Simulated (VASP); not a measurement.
Wanted: the native input for a VASP 6.6.1 run.

* Task: single point
* Functional: PBE
* Potentials or basis: VASP PAW PBE potentials, release 64 (Li_sv, Cl)
* Cutoff: 520 eV
* k mesh: 4 × 4 × 4
* Occupations: gaussian, width 0.05 eV
* Spin: no spin polarisation
* Dipole correction: no
* Further INCAR settings: LREAL = Auto; ALGO = Normal; EDIFF = 1e-06; NBANDS = 50

The structure of Li8Cl7 (a cell with a defect) lies in POSCAR:

```
Li8Cl7
1.0
   -1.9626901213      3.3994790095     -6.2893910683
   -1.9626901213      3.3994790095      6.2893910683
    7.8507604851      0.0000000001      0.0000000000
Li Cl
8 7
Direct
    0.7283707619      0.6064793968      0.3340413040
    0.2275619071      0.1056705421      0.3340413040
    0.7287187252      0.6049372136      0.8336559388
    0.2279160966      0.1061587995      0.8340748961
    0.1447871310      0.5218575106      0.1666446416
    0.6432140724      0.0224904311      0.1657045036
    0.1447228425      0.5222894618      0.6662098601
    0.6439203983      0.0214870176      0.6662098601
    0.4169361735      0.9145057248      0.3322585872
    0.9195703712      0.4143390779      0.8339094491
    0.4169234294      0.9158763777      0.8327998071
    0.8342604031      0.8323112807      0.1665716838
   -0.0822471376      0.4153224137      0.3322585872
    0.8354055976      0.8322685125      0.6674764553
    0.3352079428      0.3320708577      0.6674764553
```

This cell differs from its parent crystal: atoms taken out, then relaxed in part.

The input as run:

INCAR

```
SYSTEM = Li8Cl7
  PREC = Accurate
  ENCUT = 520
  EDIFF = 1E-6
  ISMEAR = 0
  SIGMA = 0.05
  LREAL = Auto
  LASPH = .TRUE.
  NELM = 100
  ALGO = Normal
  ISIF = 2
  LWAVE = .FALSE.
  LCHARG = .FALSE.
  GGA = PE
  NBANDS = 50
```

KPOINTS

```
regular mesh
0
G
  4 4 4
  0 0 0
```

Potentials or basis: VASP PAW PBE potentials, release 64 (Li_sv, Cl).

Run with:

```sh
$ cat potpaw_PBE.64/Li_sv/POTCAR potpaw_PBE.64/Cl/POTCAR > POTCAR
$ mpirun -np 1 vasp_std > vasp.out
```

It gave:

| Property | Result |
| --- | --- |
| Largest force | 0.021 eV/Å |
| Band gap on the k mesh | zero (an odd number of electrons rules out a gap without spin polarisation) |

Caveat: the cell differs from its parent crystal (atoms taken out, then relaxed in part); an odd number of electrons without spin polarisation forces a metal; a magnetic or distorted state may lie lower.

Run time: 6.1 min on 1 thread of Intel(R) Xeon(R) 6975P-C (Granite Rapids), with other jobs on the host, peak memory 0.55 GiB.
